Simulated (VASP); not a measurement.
A run of VASP 6.6.1:

The input INCAR:

```
PREC = Accurate ; ENCUT = 600
EDIFF = 1E-6 ; ISMEAR = 0
SIGMA = 0.05 ; LREAL = False
LASPH = True ; NELM = 120
ALGO = Normal ; ISIF = 2
LWAVE = False ; LCHARG = True
GGA = PE ; LELF = True
LVHAR = True ; NBANDS = 55
GGA_COMPAT = False
```

File KPOINTS:

```
regular mesh
0
Gamma
  6 6 6
```

Contents of POSCAR:

```
Ga2O3
1.0
    2.5287245560      1.4599598031      4.5410352138
   -2.5287245560      1.4599598031      4.5410352138
    0.0000000000     -2.9199196063      4.5410352138
Ga O
4 6
Direct
    0.3503634013      0.3503634013      0.3503634013
    0.1386258935      0.1386258935      0.1386258935
    0.6496365987      0.6496365987      0.6496365987
    0.8613741065      0.8613741065      0.8613741065
    0.5517353070      0.9453886406      0.2529672008
    0.2529672008      0.5517353070      0.9453886406
    0.9453886406      0.2529672008      0.5517353070
    0.4482646930      0.0546113594      0.7470327992
    0.7470327992      0.4482646930      0.0546113594
    0.0546113594      0.7470327992      0.4482646930
```

Potentials or basis: VASP PAW PBE potentials, release 64 (Ga_d, O).

Launch:

```console
$ cat potpaw_PBE.64/Ga_d/POTCAR potpaw_PBE.64/O/POTCAR > POTCAR
$ mpirun -np 1 vasp_std > vasp.out
```

Hardware: 1 thread of Oxide Virtual Turin-like Processor, on a shared host.

Task: How long does it take, and how much memory?

Result: Wall time 11 min on 1 thread of Oxide Virtual Turin-like Processor (shared host), peak memory 0.39 GiB. Counts: scf iterations 15, k points 40.
